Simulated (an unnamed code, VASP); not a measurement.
**Two plane-wave programs on Al4SbP3**

```xyz
8
Lattice="3.9970 0.0000 0.0000 0.0000 3.9970 0.0000 0.0000 0.0000 11.2828" Properties=species:S:1:pos:R:3 pbc="T T T"
P     0.0000    0.0000    2.6517
P     1.9985    1.9985    0.0000
P     0.0000    0.0000    8.6311
Al    0.0000    1.9985    1.3242
Al    1.9985    0.0000    9.9586
Al    0.0000    1.9985    7.3005
Al    1.9985    0.0000    3.9823
Sb    1.9985    1.9985    5.6414
```

Alike in both runs: task single point; functional PBE; k mesh 6 × 6 × 2; no spin polarisation.

|  | VASP | unnamed code |
| --- | --- | --- |
| version | VASP 6.6.1 | unnamed code |
| potentials or method | VASP PAW PBE potentials, release 64 (P, Al, Sb) | plane waves, PAW |
| plane-wave cutoff (eV) | 520 | 420 |
| occupations | gaussian, width 0.01 eV | fixed |
| valence electrons in the cell | 32 | 42 |

```csv
,VASP,unnamed code,unnamed code less VASP
gap on the k mesh at the Fermi level (eV),0.72,0.72,+0.005
pressure (GPa),1.3,1.3,-0.03
rms of the force components (eV/Å),0.030,0.017,-0.0133
```

VASP's potentials hold 32 valence electrons a cell and the unnamed code's 42, so a difference there can come from the potentials and not from the codes.

Neither program's run includes spin-orbit coupling.

How long it took:

- unnamed code: 6.1 s of wall time on 2 threads of an Arm Neoverse V2, started by `dft run input.yaml --threads 2 --pin off --max-ram 3686MiB --backend cpu --events-out ev --progress --plain --runs-dir out`.

Each time is that of a single run on a host shared with other jobs, which can slow it. A run may also have computed things that aren't shown. The unnamed code was a development build. These times show the scale of the cost.
